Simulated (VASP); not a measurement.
A run of VASP 6.6.1 is set up as follows.

Contents of INCAR:

```
PREC = Accurate
ENCUT = 500
EDIFF = 1E-6
ISMEAR = 0
SIGMA = 0.01
LREAL = False
LASPH = True
NELM = 120
ALGO = Normal
ISIF = 2
LWAVE = False
LCHARG = False
GGA = CA
NBANDS = 28
GGA_COMPAT = False
```

Contents of KPOINTS:

```
regular mesh
0
Gamma
  4 4 4
```

The input POSCAR:

```
Ge2TeS
1.0
    2.0187036843      1.1654991156      6.5324671342
   -2.0187036843      1.1654991156      6.5324671342
    0.0000000000     -2.3309982311      6.5324671342
S Te Ge
1 1 2
Direct
    1.0000000000      0.0000000000      0.0000000000
    0.5000000000      0.5000000000      0.5000000000
    0.2586631631      0.2586631631      0.2586631631
    0.7413368369      0.7413368369      0.7413368369
```

Potentials or basis: VASP PAW LDA potentials, release 64 (S, Te, Ge_d).

Run with:

```console
$ cat potpaw_LDA.64/S/POTCAR potpaw_LDA.64/Te/POTCAR potpaw_LDA.64/Ge_d/POTCAR > POTCAR
$ mpirun -np 1 vasp_std > vasp.out
```

Problem. Estimate the pressure.

Solution. -3.1 GPa.

Problem. What does it give for the band gap on the k mesh?

Solution. 0.18 eV.

Problem. Predict the largest force.

Solution. 0.030 eV/Å.

Forces on the atoms (eV/Å):
```
S    0.000  0.000  0.000
Te   0.000  0.000  0.000
Ge   0.000  0.000 -0.030
Ge   0.000  0.000  0.030
```

Caveat: the k points lie up to 0.46 Å⁻¹ apart; spin-orbit coupling is left out, which moves the levels of the heavy elements. A k mesh can miss the band edges.

Run time: the LDA single point behind this (4 atoms in its input) took 71 s on one MPI rank of Intel Xeon 8481C. The host was shared with other jobs.
